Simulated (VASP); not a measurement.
# LiF (Fm-3m) in VASP: single point with PBE

Aim: the single point of LiF with PBE.

Everything below comes from runs of VASP 6.6.1. Logs are shortened: lines on timing, memory, paths and dates and some standing lists are left out, and cuts for length are marked.

## Step 1: The cell of the first run

The structure is cubic, space group Fm-3m (No. 225). The conventional cell has a = 4.126 Å, b = 4.126 Å, c = 4.126 Å, α = 90.00°, β = 90.00°, γ = 90.00°. Li (site symmetry m-3m) has 6 F at 2.06 Å within 2.7 Å. Within 2.7 Å of F (site symmetry m-3m) lie 6 Li at 2.06 Å.

## Step 2: Single point, PBE

Input file INCAR:

```
ALGO     = Normal         # electronic algorithm
EDIFF    = 1E-6           # SCF threshold, eV
ENCUT    = 750            # plane-wave cutoff, eV
GGA      = PE             # functional
GGA_COMPAT= F            
ISIF     = 2              # what is computed and relaxed
ISMEAR   = 0              # smearing method
LASPH    = T              # aspherical terms in the spheres
LCHARG   = F              # write CHGCAR
LREAL    = F              # projectors in reciprocal space
LWAVE    = F              # write WAVECAR
NBANDS   = 12             # bands
NELM     = 120            # most SCF steps
PREC     = Accurate       # precision mode
SIGMA    = 0.05           # smearing width, eV
```

Input file KPOINTS:

```
k-points
0
Gamma
  8 8 8
```

Input file POSCAR:

```
LiF
1.0
    0.0000000000      2.0627811922      2.0627811922
    2.0627811922      0.0000000000      2.0627811922
    2.0627811922      2.0627811922      0.0000000000
Li F
1 1
Direct
    0.0000000000      0.0000000000      0.0000000000
    0.5000000000      0.5000000000      0.5000000000
```

Potentials or basis: VASP PAW PBE potentials, release 64 (Li_sv, F).

The run is started by

```console
$ cat potpaw_PBE.64/Li_sv/POTCAR potpaw_PBE.64/F/POTCAR > POTCAR
$ mpirun -np 1 vasp_std > vasp.out
```

OUTCAR:

```text
EDIFF = 1E-6
   ENCUT = 750
   GGA = PE
   ISIF = 2
   ISMEAR = 0
   LASPH = T
   LREAL = F
   NELM = 120
   PREC = Accurate

 ion  position               nearest neighbor table
   1  0.000  0.000  0.000-   2 2.06   2 2.06   2 2.06   2 2.06   2 2.06   2 2.06
   2  0.500  0.500  0.500-   1 2.06   1 2.06   1 2.06   1 2.06   1 2.06   1 2.06

  LATTYP: Found a face centered cubic cell.
 ALAT       =     4.1255623844

  Lattice vectors:

 A1 = (   0.0000000000,   2.0627811922,   2.0627811922)
 A2 = (   2.0627811922,   0.0000000000,   2.0627811922)
 A3 = (   2.0627811922,   2.0627811922,   0.0000000000)

Analysis of symmetry for initial positions (statically):
=====================================================================
 Subroutine PRICEL returns:
 Original cell was already a primitive cell.

 Routine SETGRP: Setting up the symmetry group for a
 face centered cubic supercell.

 Subroutine GETGRP returns: Found 48 space group operations
 (whereof 48 operations were pure point group operations)
 out of a pool of 48 trial point group operations.

The static configuration has the point symmetry O_h .

Analysis of symmetry for dynamics (positions and initial velocities):
=====================================================================
 Subroutine PRICEL returns:
 Original cell was already a primitive cell.

 Routine SETGRP: Setting up the symmetry group for a
 face centered cubic supercell.

 Subroutine GETGRP returns: Found 48 space group operations
 (whereof 48 operations were pure point group operations)
 out of a pool of 48 trial point group operations.

The dynamic configuration has the point symmetry O_h .

 Subroutine INISYM returns: Found 48 space group operations
 (whereof 48 operations are pure point group operations),
 and found     1 'primitive' translations

----------------------------------------------------------------------------------------

                                     Primitive cell

  volume of cell :      17.5545

  direct lattice vectors                    reciprocal lattice vectors
     0.000000000  2.062781192  2.062781192    -0.242391196  0.242391196  0.242391196
     2.062781192  0.000000000  2.062781192     0.242391196 -0.242391196  0.242391196
     2.062781192  2.062781192  0.000000000     0.242391196  0.242391196 -0.242391196

  length of vectors
     2.917213138  2.917213138  2.917213138     0.419833867  0.419833867  0.419833867

  position of ions in fractional coordinates (direct lattice)
     0.000000000  0.000000000  0.000000000
     0.500000000  0.500000000  0.500000000

  ion indices of the primitive-cell ions
   primitive index   ion index
                 1           1
                 2           2

----------------------------------------------------------------------------------------

 KPOINTS: k-points

Automatic generation of k-mesh.
 Grid dimensions read from file:
 generate k-points for:    8    8    8

 Generating k-lattice:

  Cartesian coordinates                     Fractional coordinates (reciprocal lattice)
    -0.030298899  0.030298899  0.030298899     0.125000000  0.000000000  0.000000000
     0.030298899 -0.030298899  0.030298899     0.000000000  0.125000000  0.000000000
     0.030298899  0.030298899 -0.030298899     0.000000000  0.000000000  0.125000000

  Length of vectors
     0.052479233  0.052479233  0.052479233

  Shift w.r.t. Gamma in fractional coordinates (k-lattice)
     0.000000000  0.000000000  0.000000000

 Subroutine IBZKPT returns following result:
 ===========================================

 Found     29 irreducible k-points:

 Following reciprocal coordinates:
            Coordinates               Weight
  0.000000  0.000000  0.000000      1.000000
  0.125000  0.000000  0.000000      8.000000
  0.250000  0.000000  0.000000      8.000000
  0.375000  0.000000  0.000000      8.000000
  0.500000  0.000000  0.000000      4.000000
  0.125000  0.125000  0.000000      6.000000
[... 16 lines left out ...]
  0.500000  0.250000  0.125000     48.000000
 -0.375000  0.250000  0.125000     24.000000
 [... further k-points ...]
   k-points           NKPTS =     29   k-points in BZ     NKDIM =     29   number of bands    NBANDS=     12
   number of dos      NEDOS =    301   number of ions     NIONS =      2
   total plane-waves  NPLWV =  21952
   dimension x,y,z NGX =    28 NGY =   28 NGZ =   28
   dimension x,y,z NGXF=    56 NGYF=   56 NGZF=   56
   ions per type =               1   1
   NGX,Y,Z   is equivalent  to a cutoff of  15.96, 15.96, 15.96 a.u.
   NGXF,Y,Z  is equivalent  to a cutoff of  31.91, 31.91, 31.91 a.u.
 SYSTEM =  unknown system
   PREC   = accura    normal or accurate (medium, high low for compatibility)
   ISTART =      0    job   : 0-new  1-cont  2-samecut
   ICHARG =      2    charge: 1-file 2-atom 10-const
   ISPIN  =      1    spin polarized calculation?
   LNONCOLLINEAR =      F non collinear calculations
   LSORBIT =      F    spin-orbit coupling
   LASPH  =      T    aspherical Exc in radial PAW
   ENCUT  =  750.0 eV  55.12 Ry    7.42 a.u.   6.51  6.51  6.51*2*pi/ulx,y,z
   NELM   =    120;   NELMIN=  2; NELMDL= -5     # of ELM steps
   EDIFF  = 0.1E-05   stopping-criterion for ELM
   LREAL  =      F    real-space projection
   EDIFFG = 0.1E-04   stopping-criterion for IOM
   NSW    =      0    number of steps for IOM
   IBRION =     -1    ionic relax: 0-MD 1-quasi-New 2-CG
   NFREE  =      0    steps in history (QN), initial steepest desc. (CG)
   ISIF   =      2    stress and relaxation
   ISYM   =      2    0-nonsym 1-usesym 2-fastsym
   POTIM  = 0.5000    time-step for ionic-motion
   TEBEG  =    0.0;   TEEND  =   0.0 temperature during run
   PSTRESS=    0.0 pullay stress
   NELECT =      10.0000    total number of electrons
   NUPDOWN=      -1.0000    fix difference up-down
   EMIN   =  10.00;   EMAX   =-10.00  energy-range for DOS
   EFERMI =   0.00;   METHOD = LEGACY
   ISMEAR =     0;   SIGMA  =   0.05  broadening in eV -4-tet -1-fermi 0-gaus
   EFERMI_NEDOS =   21; number of points for ismear=-14 and -15
   IALGO  =     38    algorithm
   IMIX   =      4    mixing-type and parameters
     AMIX     =   0.40;   BMIX     =  1.00
     AMIX_MAG =   1.60;   BMIX_MAG =  1.00
  volume/ion in A,a.u.               =       8.78        59.23
  Fermi-wavevector in a.u.,A,eV,Ry     =   1.357099  2.564546 25.058107  1.841719
  Thomas-Fermi vector in A             =   2.484047
   LORBIT       =      0    0 simple, 1 ext, 2 COOP (PROOUT), +10 PAW based schemes
   GGA     = PE    functional components
   LHFCALC =     F    Hartree Fock is set to
   AEXX    =    0.0000 exact exchange contribution
   IVDW    =     0    specifies the selected vdW correction
   LEPSILON=     F    determine dielectric tensor
   LRPA    =     F    only Hartree local field effects (RPA)
 non-spin polarized calculation
 Gauss-broadening in eV      SIGMA  =   0.05
  energy-cutoff  :      750.00
  volume of cell :       17.55
 maximum number of plane-waves:       869
 NGX is ok and might be reduce to    28

 number of electron      10.0000000 magnetization

 number of electron       9.9999997 magnetization

 Free energy of the ion-electron system (eV)
  ---------------------------------------------------
  ext. energy  EPLUGINS =         0.00000000
  ---------------------------------------------------
  free energy    TOTEN  =        -9.63812289 eV

  energy without entropy =       -9.63812289  energy(sigma->0) =       -9.63812289

 E-fermi :  -1.1807     XC(G=0):  -9.6394

 val. band max:       -1.4423218589   @ k =   0.0000   0.0000   0.0000
 cond. band min:       7.0243681393   @ k =   0.0000   0.0000   0.0000
 fundamental gap:      8.4666899982
 Fermi energy:        -1.1807216621

 k-point     1 :       0.0000    0.0000    0.0000
  band No.  band energies     occupation
      1     -42.5228      2.00000
      2     -21.2254      2.00000
      3      -1.4423      2.00000
      4      -1.4423      2.00000
      5      -1.4423      2.00000
      6       7.0244      0.00000
      7      21.5931      0.00000
      8      21.5931      0.00000
      9      21.5931      0.00000
     10      22.1833      0.00000
     11      22.1833      0.00000
     12      22.1833      0.00000

 k-point     2 :       0.1250    0.0000    0.0000
  band No.  band energies     occupation
      1     -42.5165      2.00000
      2     -21.1721      2.00000
      3      -1.8453      2.00000
      4      -1.4735      2.00000
      5      -1.4735      2.00000
      6       7.4669      0.00000
      7      18.4861      0.00000
      8      20.1165      0.00000
      9      20.1165      0.00000
     10      23.2687      0.00000
     11      23.4330      0.00000
     12      23.4330      0.00000

 k-point     3 :       0.2500    0.0000    0.0000
  band No.  band energies     occupation
      1     -42.5014      2.00000
      2     -21.0401      2.00000
      3      -2.7048      2.00000
      4      -1.5472      2.00000
      5      -1.5472      2.00000
      6       8.3350      0.00000
      7      15.8641      0.00000
      8      18.4418      0.00000
      9      18.4418      0.00000
     10      24.5536      0.00000
     11      25.1903      0.00000
     12      25.1903      0.00000
[... 286 lines left out ...]
 k-point    23 :       0.5000    0.2500    0.1250
  band No.  band energies     occupation
      1     -42.4790      2.00000
      2     -20.7988      2.00000
      3      -3.3779      2.00000
      4      -2.4380      2.00000
      5      -1.8130      2.00000
      6      10.3172      0.00000
      7      13.9524      0.00000
      8      16.9301      0.00000
      9      17.2739      0.00000
     10      23.3903      0.00000
     11      27.6701      0.00000
     12      30.3796      0.00000

 k-point    24 :      -0.3750    0.2500    0.1250
  band No.  band energies     occupation
      1     -42.4741      2.00000
      2     -20.7458      2.00000
      3      -3.5622      2.00000
      4      -2.5418      2.00000
      5      -1.8752      2.00000
      6      10.6081      0.00000
      7      13.6567      0.00000
      8      16.8658      0.00000
      9      16.8881      0.00000
     10      25.1454      0.00000
     11      26.2101      0.00000
     12      31.4439      0.00000

 [... further k-points ...]

------------------------ aborting loop because EDIFF is reached ----------------------------------------

  FORCE on cell =-STRESS in cart. coord.  units (eV):
  Direction    XX          YY          ZZ          XY          YZ          ZX
  --------------------------------------------------------------------------------------
  -------------------------------------------------------------------------------------
  Total       -0.3588202     -0.3588202     -0.3588202      0.0000000      0.0000000     -0.0000000
  in kB      -32.7489942    -32.7489942    -32.7489942      0.0000000      0.0000000     -0.0000000
  external PRESSURE =     -32.7489942 kB  Pullay stress =       0.0000000 kB

 VOLUME and BASIS-vectors are now :
 -----------------------------------------------------------------------------
  energy-cutoff  :      750.00
  volume of cell :       17.55
      direct lattice vectors                 reciprocal lattice vectors
     0.000000000  2.062781192  2.062781192    -0.242391196  0.242391196  0.242391196
     2.062781192  0.000000000  2.062781192     0.242391196 -0.242391196  0.242391196
     2.062781192  2.062781192  0.000000000     0.242391196  0.242391196 -0.242391196

 POSITION                                       TOTAL-FORCE (eV/Angst)
 -----------------------------------------------------------------------------------
      0.00000      0.00000      0.00000         0.000000      0.000000     -0.000000
      2.06278      2.06278      2.06278        -0.000000     -0.000000      0.000000
 -----------------------------------------------------------------------------------
    total drift:                                0.000000      0.000000      0.000000

  FREE ENERGIE OF THE ION-ELECTRON SYSTEM (eV)
  ---------------------------------------------------
  free  energy   TOTEN  =        -9.6381228911 eV

  energy  without entropy=       -9.6381228911  energy(sigma->0) =       -9.63812289
```

Wall time 17 s (1 thread of Intel Xeon 8481C, shared host); peak memory 0.15 GiB.

What came out:

| Property | Result |
| --- | --- |
| Free energy | -9.6381 eV |
| Pressure | -3.3 GPa |
| Band gap on the k mesh | 8.47 eV |

Caveat: the cell stands under tension. A k mesh can miss the band edges.
